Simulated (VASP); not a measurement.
A run of VASP 6.6.1 is set up as follows.

The input POSCAR:

```
Cs2CaYF6
1.0
    0.0000000000      4.5834685922      4.5834685922
    4.5834685922      0.0000000000      4.5834685922
    4.5834685922      4.5834685922      0.0000000000
F Ca Y Cs
6 1 1 2
Direct
    0.7514119304      0.2485880696      0.2485880696
    0.2485880696      0.7514119304      0.2485880696
    0.2485880696      0.7514119304      0.7514119304
    0.7514119304      0.2485880696      0.7514119304
    0.2485880696      0.2485880696      0.7514119304
    0.7514119304      0.7514119304      0.2485880696
    0.5000000000      0.5000000000      0.5000000000
    0.0000000000      0.0000000000      0.0000000000
    0.2500000000      0.2500000000      0.2500000000
    0.7500000000      0.7500000000      0.7500000000
```

The input INCAR.step1:

```
PREC = Accurate
ENCUT = 520
ISMEAR = -1
SIGMA = 0.1
LREAL = F
LASPH = T
NELM = 80
NBANDS = 52
GGA = PE
ALGO = Normal
EDIFF = 1E-4
LWAVE = T
LCHARG = F
```

Contents of INCAR.step2:

```
PREC = Accurate
ENCUT = 520
EDIFF = 1E-6
ISMEAR = -1
SIGMA = 0.1
LREAL = F
LASPH = T
NELM = 80
ALGO = Normal
ISIF = 2
LWAVE = F
LCHARG = F
METAGGA = R2SCAN
LMIXTAU = T
NBANDS = 52
ISTART = 1
```

The input KPOINTS:

```
regular mesh
0
Gamma
  7 7 7
```

Potentials or basis: VASP PAW PBE potentials, release 64 (F, Ca_sv, Y_sv, Cs_sv).

Launch:

```bash
$ cat potpaw_PBE.64/F/POTCAR potpaw_PBE.64/Ca_sv/POTCAR potpaw_PBE.64/Y_sv/POTCAR potpaw_PBE.64/Cs_sv/POTCAR > POTCAR
$ cp INCAR.step1 INCAR
$ mpirun -np 1 vasp_std > vasp.out
$ cp INCAR.step2 INCAR
$ mpirun -np 1 vasp_std > vasp.out
```

(1) Predict the pressure.

(2) Estimate the band gap on the k mesh.

Answers

(1) 0.1 GPa.

(2) zero (an odd number of electrons rules out a gap without spin polarisation).

Caveat: the PAW data sets were made with another functional, which shifts forces and pressure a little; spin-orbit coupling is left out, which moves the levels of the heavy elements; an odd number of electrons without spin polarisation forces a metal; a magnetic or distorted state may lie lower.

The r2SCAN single point behind this (10 atoms in its input) needed 8.6 min on one MPI rank of Intel Xeon Platinum 8488C (Sapphire Rapids). The host was shared with other jobs.
